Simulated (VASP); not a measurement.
Write the native input for VASP 6.6.1 that does the following.

| Property | Result |
| --- | --- |
| Task | single point |
| Functional | PBE |
| Potentials or basis | VASP PAW PBE potentials, release 64 (La, Au, Te) |
| Cutoff | 500 eV |
| k mesh | 6 × 6 × 3 |
| Occupations | fermi-dirac, width 0.0253 eV |
| Spin | no spin polarisation |
| Dipole correction | no |
| Further INCAR settings | ALGO = Normal; EDIFF = 1e-06; NBANDS = 37 |

The structure of LaTeAu lies in POSCAR:

```
LaTeAu
1.0
    4.5388904100     -0.0000002781      0.0000000000
   -2.2694449642      3.9307945391      0.0000000000
    0.0000000000      0.0000000000     10.2188473370
La Au Te
2 2 2
Direct
    0.0000000000      0.0000000000      0.0322390594
    0.0000000000      0.0000000000      0.5322390594
    0.3333333333      0.6666666667      0.1811956183
    0.6666666667      0.3333333333      0.6811956183
    0.3333333333      0.6666666667      0.8234653223
    0.6666666667      0.3333333333      0.3234653223
```

These files were run (other wordings do the same):

INCAR

```
ALGO = Normal
EDIFF = 1E-6
ENCUT = 500
GGA = PE
GGA_COMPAT = False
ISIF = 2
ISMEAR = -1
LASPH = True
LCHARG = False
LMAXMIX = 6
LREAL = False
LWAVE = False
NBANDS = 37
NELM = 200
PREC = Accurate
SIGMA = 0.0253
```

KPOINTS

```
k-points
0
Gamma
  6 6 3
```

Potentials or basis: VASP PAW PBE potentials, release 64 (La, Au, Te).

Run with:

```bash
$ cat potpaw_PBE.64/La/POTCAR potpaw_PBE.64/Au/POTCAR potpaw_PBE.64/Te/POTCAR > POTCAR
$ mpirun -np 1 vasp_std > vasp.out
```

It gave:

```yaml
Pressure: -0.1 GPa
Largest_force: 0.011 eV/Å
Band_gap_on_the_k_mesh: zero (bands 28 and 29 overlap by 0.02 eV)
```

Caveat: spin-orbit coupling is left out, which moves the levels of the heavy elements.

It took 110 s on 1 thread of Intel(R) Xeon(R) Processor (Emerald Rapids), with other jobs on the host, peak memory 0.37 GiB.
